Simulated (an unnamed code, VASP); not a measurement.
## WSe2 in VASP and in the unnamed code

The input INCAR:

```
PREC     = Accurate       # precision mode
ENCUT    = 520            # plane-wave cutoff, eV
EDIFF    = 1E-6           # SCF threshold, eV
ISMEAR   = 0              # smearing method
SIGMA    = 0.05           # smearing width, eV
LREAL    = False          # projectors in reciprocal space
LASPH    = True           # aspherical terms in the spheres
NELM     = 60             # most SCF steps
ALGO     = Normal         # electronic algorithm
ISIF     = 2              # what is computed and relaxed
LWAVE    = False          # write WAVECAR
LCHARG   = False          # write CHGCAR
LDIPOL   = True         
IDIPOL   = 3            
DIPOL    = 0.5 0.5 0.399
GGA      = PE             # functional
IVDW     = 12             # dispersion correction
NBANDS   = 35             # bands
```

File KPOINTS:

```
Automatic mesh
0
Gamma
  9 9 1
```

POSCAR

```
WSe2
1.0
    3.2854929709      0.0000000000      0.0000000000
   -1.6427464855      2.8453203767      0.0000000000
    0.0000000000      0.0000000000     24.2386466774
Se W
4 2
Direct
    0.3333333333      0.6666666667      0.1856539294
    0.3333333333      0.6666666667      0.3246601777
    0.5555555556      0.4444444444      0.4735958856
    0.5555555556      0.4444444444      0.6126021339
    0.6666666667      0.3333333333      0.2551570536
    0.2222222222      0.7777777778      0.5430990097
```

Input for the unnamed code:

```yaml
crystal:
  lattice:
    - [3.2854929709, 0.0, 0.0]
    - [-1.6427464855, 2.8453203767, 0.0]
    - [0.0, 0.0, 24.2386466774]
  atoms:
    - { symbol: Se, position: [0.3333333333, 0.6666666667, 0.1856539294] }
    - { symbol: W, position: [0.6666666667, 0.3333333333, 0.2551570536] }
    - { symbol: Se, position: [0.3333333333, 0.6666666667, 0.3246601777] }
    - { symbol: Se, position: [0.5555555556, 0.4444444444, 0.4735958856] }
    - { symbol: W, position: [0.2222222222, 0.7777777778, 0.5430990097] }
    - { symbol: Se, position: [0.5555555556, 0.4444444444, 0.6126021339] }
basis:
  ecutwfc: 420
kpoints:
  mp_grid: { grid: [9, 9, 1] }
hamiltonian:
  xc: pbe
  pseudopotentials: { kind: paw, paw: { folder: soft_1 } }
  dispersion: d3bj
scf:
  occupations: { method: gaussian, width: 0.05 }
output:
  forces: true
  eigenvalues: true
efield:
  axis: 3
  dipole_correction: true
  ramp_width: 0.04
```

Alike in both runs: task single point; functional PBE; dispersion D3(BJ); k mesh 9 × 9 × 1; occupations gaussian, width 0.05 eV; no spin polarisation.

|  | VASP | unnamed code |
| --- | --- | --- |
| version | VASP 6.6.1 | unnamed code |
| potentials or method | VASP PAW PBE potentials, release 64 (Se, W_sv) | scalar-relativistic, plane waves, PAW |
| plane-wave cutoff (eV) | 520 | 420 |
| valence electrons in the cell | 52 | 92 |

|  | VASP | unnamed code | unnamed code less VASP |
| --- | --- | --- | --- |
| gap on the k mesh at the Fermi level (eV) | 1.54 | 1.54 | -0.001 |
| least direct gap on the mesh (eV) | 1.65 | 1.65 | +0.004 |
| rms of the force components (eV/Å) | 0.044 | 0.028 | -0.0162 |

VASP's potentials hold 52 valence electrons a cell and the unnamed code's 92, so a difference there can come from the potentials and not from the codes.

Neither program's run includes spin-orbit coupling.

Run times:

|  | VASP | unnamed code |
| --- | --- | --- |
| wall time | not given | 37 s |
| run on | 1 core | 2 threads |
| processor | AMD EPYC 9R45 (Zen 5) | Arm Neoverse N1 |
| launch command | `mpirun -np 1 vasp_std > vasp.out` | `dft run input.yaml --threads 2 --pin off --max-ram 6144MiB --backend cpu --events-out ev --progress --plain --runs-dir out` |

Each time is that of a single run on a shared host, so it is rough. A run may also have computed things that aren't shown. The unnamed code was a development build. These times show the scale of the cost.
